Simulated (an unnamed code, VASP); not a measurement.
# Two plane-wave programs on Si2Bi2S

Contents of INCAR:

```
SYSTEM = Si2Bi2S
ALGO = Normal
EDIFF = 1E-6
EDIFFG = -0.01
ENCUT = 600
GGA = PE
IBRION = 2
ISIF = 3
ISMEAR = 0
LASPH = .TRUE.
LCHARG = .FALSE.
LREAL = .FALSE.
LWAVE = .FALSE.
NELM = 100
NSW = 100
PREC = Accurate
SIGMA = 0.1
```

File KPOINTS:

```
k-points
0
G
  12 12 4
  0 0 0
```

POSCAR

```
Si2Bi2S
1.0
    3.7853939392      0.0000000000      0.0000000000
   -1.8926969696      3.2782473147      0.0000000000
    0.0000000000      0.0000000000      9.5013998253
Si Bi S
2 2 1
Direct
    0.6666666667      0.3333333333      0.4441087923
    0.3333333333      0.6666666667      0.5558912077
    0.6666666667      0.3333333333      0.7881735169
    0.3333333333      0.6666666667      0.2118264831
    0.0000000000      0.0000000000      0.0000000000
```

Input for the unnamed code:

```yaml
crystal:
  lattice:
    - [3.7853939392, 0.0, 0.0]
    - [-1.8926969696, 3.2782473147, 0.0]
    - [0.0, 0.0, 9.5013998253]
  atoms:
    - { symbol: Si, position: [0.6666666667, 0.3333333333, 0.4441087923] }
    - { symbol: Si, position: [0.3333333333, 0.6666666667, 0.5558912077] }
    - { symbol: Bi, position: [0.6666666667, 0.3333333333, 0.7881735169] }
    - { symbol: Bi, position: [0.3333333333, 0.6666666667, 0.2118264831] }
    - { symbol: S, position: [0.0, 0.0, 0.0] }
basis:
  ecutwfc: 420
kpoints:
  mp_grid: { grid: [12, 12, 4] }
hamiltonian:
  xc: pbe
scf:
  occupations: { method: gaussian, width: 0.1 }
output:
  forces: true
  stress: true
  eigenvalues: true
relax:
  adjacent_minimum: "off"
  f_tol: 0.01
  max_steps: 80
  cell: { stress_tol: 0.05 }
```

Change from the starting cell: species swapped into the LaAl2Ge2 type (P-3m1, No. 164).

Alike in both runs: task relaxation of cell and atoms; functional PBE; k mesh 12 × 12 × 4; occupations gaussian, width 0.1 eV; no spin polarisation.

|  | VASP | unnamed code |
| --- | --- | --- |
| version | VASP 6.6.1 | unnamed code |
| potentials or method | VASP PAW PBE potentials, release 64 (Si, Bi_d, S) | scalar-relativistic, plane waves, PAW |
| plane-wave cutoff (eV) | 600 | 420 |
| valence electrons in the cell | 44 | 44 |

VASP gave:

| Item | Value |
| --- | --- |
| gap on the k mesh at the Fermi level, each at its own relaxed structure (eV) | none |
| relaxed volume (Å³/atom) | 23.64 |
| relaxed length of the cell vector where the two differ most in proportion (Å) | 9.614 |

Task: Which values does the unnamed code return?

Result: gap on the k mesh at the Fermi level, each at its own relaxed structure (eV): none; relaxed volume (Å³/atom): 23.64; relaxed length of the cell vector where the two differ most in proportion (Å): 9.616.

A gap of «none» marks a metal or a gap that the smearing closes.

Spin-orbit coupling is off throughout.

Cost of the runs:

- unnamed code: 166 s of wall time on 1 thread of an Intel Xeon at 2.5 GHz (Skylake/Cascade Lake), started by `dft run input.yaml --threads 1 --pin off --max-ram 2560MiB --backend cpu --events-out ev --progress --plain --runs-dir out`.

Each time is that of a single run on a host shared with other jobs, which can slow it. The unnamed code's time covers its whole relaxation, of 6 steps. The unnamed code was a development build. These times show the scale of the cost.
